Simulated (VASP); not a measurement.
Ge2Bi2O, 5 atoms in the cell. Symmetry: C2/m, No. 12, monoclinic system. Conventional cell: a = 13.684 Å, b = 3.769 Å, c = 4.780 Å, α = 90.00°, β = 105.65°, γ = 90.00°. Ge (site symmetry m) has 2 Ge at 2.50 Å and 3 Bi at 2.85 to 3.08 Å within 3.3 Å. Within 3.5 Å of Bi (site symmetry m) lie 2 O at 2.50 Å and 3 Ge at 2.85 to 3.08 Å and 2 Bi at 3.29 to 3.41 Å. Within 3.3 Å of O (site symmetry 2/m) lie 4 Bi at 2.50 Å. The cell was generated, and may not be a known phase.

```yaml
Program: VASP 6.6.1
Task: single point
Functional: PBE
Potentials_or_basis: VASP PAW PBE potentials, release 64 (Ge_d, Bi_d, O)
Cutoff: 600 eV
k_mesh: 3 × 3 × 3
Occupations: gaussian, width 0.15 eV
Spin: no spin polarisation
Dipole_correction: no
Further_INCAR_settings: ALGO = Normal; EDIFF = 1e-06; NBANDS = 40
```

Potentials or basis: VASP PAW PBE potentials, release 64 (Ge_d, Bi_d, O).

Command:

```console
$ cat potpaw_PBE.64/Ge_d/POTCAR potpaw_PBE.64/Bi_d/POTCAR potpaw_PBE.64/O/POTCAR > POTCAR
$ mpirun -np 1 vasp_std > vasp.out
```

Hardware: 1 thread of Intel Xeon 8481C (shared host).

How long does it take, and how much memory?

It took 2.3 min on 1 thread of Intel Xeon 8481C (shared host), peak memory 0.38 GiB. Counts: scf iterations 14, k points 10.
